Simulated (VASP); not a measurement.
The system is AgS.

```
Ag S
1.0
     0.00000    2.71740    2.71740
     2.71740    0.00000    2.71740
     2.71740    2.71740    0.00000
Ag S
1 1
Direct
  0.00000 0.00000 0.00000
  0.25000 0.25000 0.25000
```

```yaml
Program: VASP 6.6.1
Task: relaxation of cell and atoms
Functional: PBE
Potentials_or_basis: VASP PAW PBE potentials, release 64 (Ag, S)
Cutoff: 500 eV
k_mesh: 6 × 6 × 6
Occupations: fermi-dirac, width 0.1 eV
Spin: no spin polarisation
```

At the start: pressure 11.9 GPa; volume 20.07 Å³/atom.

How do energy, volume and symmetry change on relaxing?

Over 5 steps the energy falls by 99.5 meV/atom and the volume is 23.15 Å³/atom (+15.3 %); space group F-43m (No. 216, to 0.1 Å) before and after.

Step by step:
| step | energy change (eV) | largest force (eV/Å) | pressure (GPa) | volume (Å³) |
| --- | --- | --- | --- | --- |
| 1 | 0.0000 | 0.0000 | 11.92 | 40.13 |
| 2 | -0.1650 | 0.0000 | -3.26 | 49.44 |
| 3 | -0.1991 | 0.0000 | 0.07 | 46.26 |
| 4 | -0.1991 | 0.0000 | -0.10 | 46.39 |
| 5 | -0.1991 | 0.0000 | 0.02 | 46.29 |

Final structure:
```
Ag S
1.0
     0.00000    2.84987    2.84987
     2.84987    0.00000    2.84987
     2.84987    2.84987    0.00000
Ag S
1 1
Direct
  0.00000 0.00000 0.00000
  0.25000 0.25000 0.25000
```

Caveat: the volume moved by over 15 % at a fixed basis, so the end points are rough; an odd number of electrons without spin polarisation forces a metal; a magnetic or distorted state may lie lower.

The PBE cell relaxation behind this (2 atoms in its input) took 34 s on one MPI rank of Intel Xeon 8481C. The command was `mpirun -np 1 vasp_std > vasp.out`. The host was shared with other jobs.
